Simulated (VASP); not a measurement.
I: relaxation of cell and atoms with LDA

The system is I.

```
I
1.0
    -1.75022    1.75022    1.75022
     1.75022   -1.75022    1.75022
     1.75022    1.75022   -1.75022
I
1
Cartesian
  0.0000 0.0000 0.0000
```

* Program: VASP 6.6.1
* Task: relaxation of cell and atoms
* Functional: LDA
* Potentials or basis: VASP PAW LDA potentials, release 64 (I)
* Cutoff: 600 eV
* k mesh: 15 × 15 × 15
* Occupations: fermi-dirac, width 0.05 eV
* Spin: no spin polarisation
* Target pressure: 35 GPa
* Dipole correction: no
* Further INCAR settings: ALGO = Normal; EDIFF = 1e-06; IBRION = 2; EDIFFG = -0.005; NSW = 60; ISIF = 3

| Item | Value |
| --- | --- |
| Relaxed volume | 21.94 Å³/atom |
| Relaxed cell | a = 3.054 Å, b = 3.054 Å, c = 3.054 Å, α = 109.47°, β = 109.47°, γ = 109.47° |
| Space group after relaxing (to 0.1 Å) | Im-3m (No. 229) |
| Energy change on relaxing (the run minimises the enthalpy) | -113.5 meV/atom |
| Ionic steps | 4 |
| Pressure after relaxing | 35.0 GPa |
| Band gap on the k mesh | zero (an odd number of electrons rules out a gap without spin polarisation) |

The path:
| step | energy change (eV) | largest force (eV/Å) | pressure (GPa) | volume (Å³) |
| --- | --- | --- | --- | --- |
| 1 | 0.0000 | 0.0000 | 39.19 | 21.45 |
| 2 | -0.3578 | 0.0000 | 25.67 | 23.24 |
| 3 | -0.1157 | 0.0000 | 34.92 | 21.95 |
| 4 | -0.1135 | 0.0000 | 34.99 | 21.94 |

Final structure:
```yaml
crystal:
  lattice:
    - [-1.76347, 1.76347, 1.76347]
    - [1.76347, -1.76347, 1.76347]
    - [1.76347, 1.76347, -1.76347]
  atoms:
    - { symbol: I, position: [0.00000, 0.00000, 0.00000] }
```

Levels at points of the mesh, in eV from the Fermi level:
| k point | band 1 | band 2 | band 3 | band 4 | band 5 | band 6 | band 7 |
| --- | --- | --- | --- | --- | --- | --- | --- |
| (0.00, 0.00, 0.00) | -17.84 | 2.25 | 2.25 | 2.25 | 9.85 | 9.85 | 9.85 |

Run time: 19 s on 1 thread of Intel(R) Xeon(R) Platinum 8559C (Emerald Rapids), with other jobs on the host, peak memory 0.15 GiB.

Caveat: the cell is relaxed towards a set pressure, so the run minimises the enthalpy, not the energy; spin-orbit coupling is left out, which moves the levels of the heavy elements; an odd number of electrons without spin polarisation forces a metal; a magnetic or distorted state may lie lower.
